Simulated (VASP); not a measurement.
# O (Fd-3m) in VASP: settings compared

The runs below take O through single point, with LDA, PBE.

All numbers are computed with VASP 6.6.1; they aren't measurements. Logs are shortened: lines on timing, memory, paths and dates and some standing lists are left out, and cuts for length are marked.

## Step 1: The cell of the first run

The structure is cubic, space group Fd-3m (No. 227). Conventional cell: a = 4.342 Å, b = 4.342 Å, c = 4.342 Å, α = 90.00°, β = 90.00°, γ = 90.00°. Within 2.5 Å of O (site symmetry -43m) lie 4 O at 1.88 Å.

## Step 2: Single point, LDA

Input file INCAR:

```
SYSTEM = O
ALGO = Normal ; EDIFF = 1E-6
ENCUT = 600 ; GGA = CA
GGA_COMPAT = .False. ; ISIF = 2
ISMEAR = 0 ; LASPH = .True.
LCHARG = .True. ; LELF = .True.
LREAL = .False. ; LVHAR = .True.
LWAVE = .False. ; NBANDS = 13
NELM = 120 ; PREC = Accurate
SIGMA = 0.1
```

Input file KPOINTS:

```
k-points
0
Gamma
  10 10 10
  0 0 0
```

Input file POSCAR:

```
O
1.0
    0.0000000000      2.1708564400      2.1708564400
    2.1708564400      0.0000000000      2.1708564400
    2.1708564400      2.1708564400      0.0000000000
O
2
Direct
    0.2500000000      0.2500000000      0.2500000000
    0.0000000000      0.0000000000      0.0000000000
```

Potentials or basis: VASP PAW LDA potentials, release 64 (O).

The run is started by

```
$ cat potpaw_LDA.64/O/POTCAR > POTCAR
$ mpirun -np 1 vasp_std > vasp.out
```

OUTCAR:

```text
SYSTEM = O
   EDIFF = 1E-6
   ENCUT = 600
   GGA = CA
   ISIF = 2
   ISMEAR = 0
   LASPH = .True.
   LREAL = .False.
   NELM = 120
   PREC = Accurate

 ion  position               nearest neighbor table
   1  0.250  0.250  0.250-   2 1.88   2 1.88   2 1.88   2 1.88
   2  0.000  0.000  0.000-   1 1.88   1 1.88   1 1.88   1 1.88

  LATTYP: Found a face centered cubic cell.
 ALAT       =     4.3417128800

  Lattice vectors:

 A1 = (   0.0000000000,   2.1708564400,   2.1708564400)
 A2 = (   2.1708564400,   0.0000000000,   2.1708564400)
 A3 = (   2.1708564400,   2.1708564400,   0.0000000000)

Analysis of symmetry for initial positions (statically):
=====================================================================
 Subroutine PRICEL returns:
 Original cell was already a primitive cell.

 Routine SETGRP: Setting up the symmetry group for a
 face centered cubic supercell.

 Subroutine GETGRP returns: Found 48 space group operations
 (whereof 24 operations were pure point group operations)
 out of a pool of 48 trial point group operations.

The static configuration has the point symmetry T_d .
 The point group associated with its full space group is O_h .

Analysis of symmetry for dynamics (positions and initial velocities):
=====================================================================
 Subroutine PRICEL returns:
 Original cell was already a primitive cell.

 Routine SETGRP: Setting up the symmetry group for a
 face centered cubic supercell.

 Subroutine GETGRP returns: Found 48 space group operations
 (whereof 24 operations were pure point group operations)
 out of a pool of 48 trial point group operations.

The dynamic configuration has the point symmetry T_d .
 The point group associated with its full space group is O_h .

 Subroutine INISYM returns: Found 48 space group operations
 (whereof 24 operations are pure point group operations),
 and found     1 'primitive' translations

----------------------------------------------------------------------------------------

                                     Primitive cell

  volume of cell :      20.4608

  direct lattice vectors                    reciprocal lattice vectors
     0.000000000  2.170856440  2.170856440    -0.230323844  0.230323844  0.230323844
     2.170856440  0.000000000  2.170856440     0.230323844 -0.230323844  0.230323844
     2.170856440  2.170856440  0.000000000     0.230323844  0.230323844 -0.230323844

  length of vectors
     3.070054619  3.070054619  3.070054619     0.398932600  0.398932600  0.398932600

  position of ions in fractional coordinates (direct lattice)
     0.250000000  0.250000000  0.250000000
     0.000000000  0.000000000  0.000000000

  ion indices of the primitive-cell ions
   primitive index   ion index
                 1           1
                 2           2

----------------------------------------------------------------------------------------

 KPOINTS: k-points

Automatic generation of k-mesh.
 Grid dimensions read from file:
 generate k-points for:   10   10   10

 Generating k-lattice:

  Cartesian coordinates                     Fractional coordinates (reciprocal lattice)
    -0.023032384  0.023032384  0.023032384     0.100000000  0.000000000  0.000000000
     0.023032384 -0.023032384  0.023032384     0.000000000  0.100000000  0.000000000
     0.023032384  0.023032384 -0.023032384     0.000000000  0.000000000  0.100000000

  Length of vectors
     0.039893260  0.039893260  0.039893260

  Shift w.r.t. Gamma in fractional coordinates (k-lattice)
     0.000000000  0.000000000  0.000000000

 Subroutine IBZKPT returns following result:
 ===========================================

 Found     47 irreducible k-points:

 Following reciprocal coordinates:
            Coordinates               Weight
  0.000000  0.000000  0.000000      1.000000
  0.100000  0.000000  0.000000      8.000000
  0.200000  0.000000  0.000000      8.000000
  0.300000  0.000000  0.000000      8.000000
  0.400000  0.000000  0.000000      8.000000
  0.500000  0.000000  0.000000      4.000000
[... 16 lines left out ...]
  0.300000  0.300000  0.000000      6.000000
  0.400000  0.300000  0.000000     24.000000
 [... further k-points ...]
   k-points           NKPTS =     47   k-points in BZ     NKDIM =     47   number of bands    NBANDS=     13
   number of dos      NEDOS =    301   number of ions     NIONS =      2
   total plane-waves  NPLWV =  21952
   dimension x,y,z NGX =    28 NGY =   28 NGZ =   28
   dimension x,y,z NGXF=    56 NGYF=   56 NGZF=   56
   ions per type =               2
   NGX,Y,Z   is equivalent  to a cutoff of  15.16, 15.16, 15.16 a.u.
   NGXF,Y,Z  is equivalent  to a cutoff of  30.32, 30.32, 30.32 a.u.
 SYSTEM =  O
   PREC   = accura    normal or accurate (medium, high low for compatibility)
   ISTART =      0    job   : 0-new  1-cont  2-samecut
   ICHARG =      2    charge: 1-file 2-atom 10-const
   ISPIN  =      1    spin polarized calculation?
   LNONCOLLINEAR =      F non collinear calculations
   LSORBIT =      F    spin-orbit coupling
   LASPH  =      T    aspherical Exc in radial PAW
   ENCUT  =  600.0 eV  44.10 Ry    6.64 a.u.   6.13  6.13  6.13*2*pi/ulx,y,z
   NELM   =    120;   NELMIN=  2; NELMDL= -5     # of ELM steps
   EDIFF  = 0.1E-05   stopping-criterion for ELM
   LREAL  =      F    real-space projection
   EDIFFG = 0.1E-04   stopping-criterion for IOM
   NSW    =      0    number of steps for IOM
   IBRION =     -1    ionic relax: 0-MD 1-quasi-New 2-CG
   NFREE  =      0    steps in history (QN), initial steepest desc. (CG)
   ISIF   =      2    stress and relaxation
   ISYM   =      2    0-nonsym 1-usesym 2-fastsym
   POTIM  = 0.5000    time-step for ionic-motion
   TEBEG  =    0.0;   TEEND  =   0.0 temperature during run
   PSTRESS=    0.0 pullay stress
   NELECT =      12.0000    total number of electrons
   NUPDOWN=      -1.0000    fix difference up-down
   EMIN   =  10.00;   EMAX   =-10.00  energy-range for DOS
   EFERMI =   0.00;   METHOD = LEGACY
   ISMEAR =     0;   SIGMA  =   0.10  broadening in eV -4-tet -1-fermi 0-gaus
   EFERMI_NEDOS =   21; number of points for ismear=-14 and -15
   IALGO  =     38    algorithm
   IMIX   =      4    mixing-type and parameters
     AMIX     =   0.40;   BMIX     =  1.00
     AMIX_MAG =   1.60;   BMIX_MAG =  1.00
  volume/ion in A,a.u.               =      10.23        69.04
  Fermi-wavevector in a.u.,A,eV,Ry     =   1.370337  2.589562 25.549351  1.877824
  Thomas-Fermi vector in A             =   2.496132
   LORBIT       =      0    0 simple, 1 ext, 2 COOP (PROOUT), +10 PAW based schemes
   GGA     = CA    functional components
   LHFCALC =     F    Hartree Fock is set to
   AEXX    =    0.0000 exact exchange contribution
   IVDW    =     0    specifies the selected vdW correction
   LEPSILON=     F    determine dielectric tensor
   LRPA    =     F    only Hartree local field effects (RPA)
 non-spin polarized calculation
 Gauss-broadening in eV      SIGMA  =   0.10
  energy-cutoff  :      600.00
  volume of cell :       20.46
 maximum number of plane-waves:       701
 NGX is ok and might be reduce to    28

 number of electron      12.0000001 magnetization

 Free energy of the ion-electron system (eV)
  ---------------------------------------------------
  ext. energy  EPLUGINS =         0.00000000
  ---------------------------------------------------
  free energy    TOTEN  =        -7.53414906 eV

  energy without entropy =       -7.52616391  energy(sigma->0) =       -7.53015648

 E-fermi :   0.5827     XC(G=0): -10.8736

 val. band max:        0.5517140426   @ k =  -0.3000   0.2000   0.0000
 cond. band min:       0.5843004011   @ k =   0.2000   0.1000   0.0000
 fundamental gap:      0.0325863586
 Fermi energy:         0.5826858383

 k-point     1 :       0.0000    0.0000    0.0000
  band No.  band energies     occupation
      1     -20.9699      2.00000
      2     -12.3614      2.00000
      3      -3.3741      2.00000
      4      -3.3741      2.00000
      5      -3.3741      2.00000
      6      -0.1202      2.00000
      7      -0.1202      2.00000
      8      -0.1202      2.00000
      9      10.0714      0.00000
     10      23.9714      0.00000
     11      23.9714      0.00000
     12      23.9715      0.00000
     13      24.6070      0.00000

 k-point     2 :       0.1000    0.0000    0.0000
  band No.  band energies     occupation
      1     -20.8454      2.00000
      2     -12.6117      2.00000
      3      -3.4998      2.00000
      4      -3.4998      2.00000
      5      -3.4756      2.00000
      6       0.0039      2.00000
      7       0.0252      2.00000
      8       0.0252      2.00000
      9      10.3997      0.00000
     10      22.5576      0.00000
     11      22.5576      0.00000
     12      22.6157      0.00000
     13      26.4693      0.00000

 k-point     3 :       0.2000    0.0000    0.0000
  band No.  band energies     occupation
      1     -20.4870      2.00000
      2     -13.2822      2.00000
      3      -3.7882      2.00000
      4      -3.7854      2.00000
      5      -3.7854      2.00000
      6       0.3571      1.99858
      7       0.3571      1.99858
      8       0.4247      1.97456
      9      11.2061      0.00000
     10      20.5703      0.00000
     11      21.4070      0.00000
     12      21.4070      0.00000
     13      27.7507      0.00000

 k-point     4 :       0.3000    0.0000    0.0000
  band No.  band energies     occupation
      1     -19.9507      2.00000
      2     -14.1766      2.00000
      3      -4.2018      2.00000
      4      -4.0798      2.00000
      5      -4.0798      2.00000
      6       0.6994      0.09877
      7       0.6994      0.09877
      8       1.0582      0.00000
      9      12.1612      0.00000
     10      18.6515      0.00000
     11      20.7621      0.00000
     12      20.7621      0.00000
     13      27.9176      0.00000

 k-point     5 :       0.4000    0.0000    0.0000
  band No.  band energies     occupation
      1     -19.3801      2.00000
      2     -15.0190      2.00000
      3      -4.5283      2.00000
      4      -4.2861      2.00000
      5      -4.2861      2.00000
      6       0.9370      0.00000
      7       0.9370      0.00000
      8       1.6278      0.00000
      9      13.0556      0.00000
     10      17.0356      0.00000
     11      20.4982      0.00000
     12      20.4982      0.00000
     13      28.6326      0.00000
[... 257 lines left out ...]
 k-point    22 :      -0.2000    0.2000    0.0000
  band No.  band energies     occupation
      1     -19.7482      2.00000
      2     -14.4419      2.00000
      3      -5.3737      2.00000
      4      -4.0594      2.00000
      5      -3.0196      2.00000
      6       0.3854      1.99472
      7       0.7168      0.05794
      8       1.4884      0.00000
      9      12.3454      0.00000
     10      17.4969      0.00000
     11      19.9515      0.00000
     12      22.9911      0.00000
     13      27.8813      0.00000

 k-point    23 :       0.3000    0.3000    0.0000
  band No.  band energies     occupation
      1     -19.5328      2.00000
      2     -14.7305      2.00000
      3      -4.9520      2.00000
      4      -4.9520      2.00000
      5      -2.1472      2.00000
      6      -1.2162      2.00000
      7       1.6909      0.00000
      8       1.6909      0.00000
      9      12.6329      0.00000
     10      15.2219      0.00000
     11      24.1710      0.00000
     12      24.1710      0.00000
     13      26.8333      0.00000

 k-point    24 :       0.4000    0.3000    0.0000
  band No.  band energies     occupation
      1     -19.0022      2.00000
      2     -15.4269      2.00000
      3      -5.3736      2.00000
      4      -5.1441      2.00000
      5      -1.9937      2.00000
      6      -1.1219      2.00000
      7       1.9356      0.00000
      8       1.9843      0.00000
      9      13.0389      0.00000
     10      14.5983      0.00000
     11      23.5303      0.00000
     12      23.5967      0.00000
     13      27.4221      0.00000

 [... further k-points ...]

------------------------ aborting loop because EDIFF is reached ----------------------------------------

  FORCE on cell =-STRESS in cart. coord.  units (eV):
  Direction    XX          YY          ZZ          XY          YZ          ZX
  --------------------------------------------------------------------------------------
  -------------------------------------------------------------------------------------
  Total       -0.6397014     -0.6397014     -0.6397014      0.0000000     -0.0000000      0.0000000
  in kB      -50.0915597    -50.0915597    -50.0915597      0.0000000     -0.0000000      0.0000000
  external PRESSURE =     -50.0915597 kB  Pullay stress =       0.0000000 kB

 VOLUME and BASIS-vectors are now :
 -----------------------------------------------------------------------------
  energy-cutoff  :      600.00
  volume of cell :       20.46
      direct lattice vectors                 reciprocal lattice vectors
     0.000000000  2.170856440  2.170856440    -0.230323844  0.230323844  0.230323844
     2.170856440  0.000000000  2.170856440     0.230323844 -0.230323844  0.230323844
     2.170856440  2.170856440  0.000000000     0.230323844  0.230323844 -0.230323844

 POSITION                                       TOTAL-FORCE (eV/Angst)
 -----------------------------------------------------------------------------------
      1.08543      1.08543      1.08543        -0.000000     -0.000000     -0.000000
      0.00000      0.00000      0.00000         0.000000      0.000000      0.000000
 -----------------------------------------------------------------------------------
    total drift:                                0.000000      0.000000      0.000000

  FREE ENERGIE OF THE ION-ELECTRON SYSTEM (eV)
  ---------------------------------------------------
  free  energy   TOTEN  =        -7.5341490569 eV

  energy  without entropy=       -7.5261639104  energy(sigma->0) =       -7.53015648
```

Run time: 17 s. Hardware: 1 thread of Intel Xeon Platinum 8259CL at 2.50GHz (Skylake/Cascade Lake), shared host; peak memory 0.13 GiB.

Results:

| Property | Result |
| --- | --- |
| Free energy | -7.5341 eV |
| Pressure | -5.0 GPa |
| Band gap on the k mesh | zero (bands 6 and 7 overlap by 1.14 eV) |

Levels at points of the mesh, in eV from the Fermi level:
```csv
k point,band 4,band 5,band 6,band 7,band 8,band 9
"(0.00, 0.00, 0.00)",-3.96,-3.96,-0.70,-0.70,-0.70,9.49
"(0.50, 0.00, 0.00)",-4.94,-4.94,0.44,0.44,1.27,12.96
"(0.50, 0.50, 0.00)",-6.09,-2.25,-2.25,1.82,1.82,12.96
```

Caveat: the cell stands under tension.

## Step 3: Single point, PBE

Input file INCAR:

```
SYSTEM = O
PREC = Accurate
ENCUT = 600
EDIFF = 1E-6
ISMEAR = 0
SIGMA = 0.1
LREAL = .False.
LASPH = .True.
NELM = 120
ALGO = Normal
ISIF = 2
LWAVE = .False.
LCHARG = .True.
GGA = PE
LELF = .True.
LVHAR = .True.
NBANDS = 13
GGA_COMPAT = .False.
```

Input file KPOINTS:

```
regular mesh
0
Gamma
  10 10 10
  0 0 0
```

POSCAR is that of step 2.

Potentials or basis: VASP PAW PBE potentials, release 64 (O).

The run is started by

```
$ cat potpaw_PBE.64/O/POTCAR > POTCAR
$ mpirun -np 1 vasp_std > vasp.out
```

It took 20 s on 1 thread of Intel Xeon Platinum 8259CL at 2.50GHz (Skylake/Cascade Lake), shared host; peak memory 0.15 GiB.

The run converged. Its results:

```
Free energy            : -6.1778 eV
Pressure               : 5.4 GPa
Band gap on the k mesh : zero (bands 6 and 7 overlap by 1.13 eV)
```

Levels at points of the mesh, in eV from the Fermi level:
```csv
k point,band 2,band 3,band 4,band 5,band 6,band 7,band 8,band 9,band 10,band 11
"(0.00, 0.00, 0.00)",-13.46,-3.94,-3.94,-3.94,-0.68,-0.68,-0.68,9.99,23.96,23.96
"(0.50, 0.00, 0.00)",-16.36,-5.21,-4.91,-4.91,0.45,0.45,1.24,13.53,16.24,20.36
"(0.50, 0.50, 0.00)",-18.25,-6.04,-6.04,-2.23,-2.23,1.81,1.81,13.53,13.53,23.87
```

Caveat: the cell stands under pressure.

(Continued in part 2 of 2.)

The gap in the log of VASP goes by the Fermi energy; the results here count the filled bands.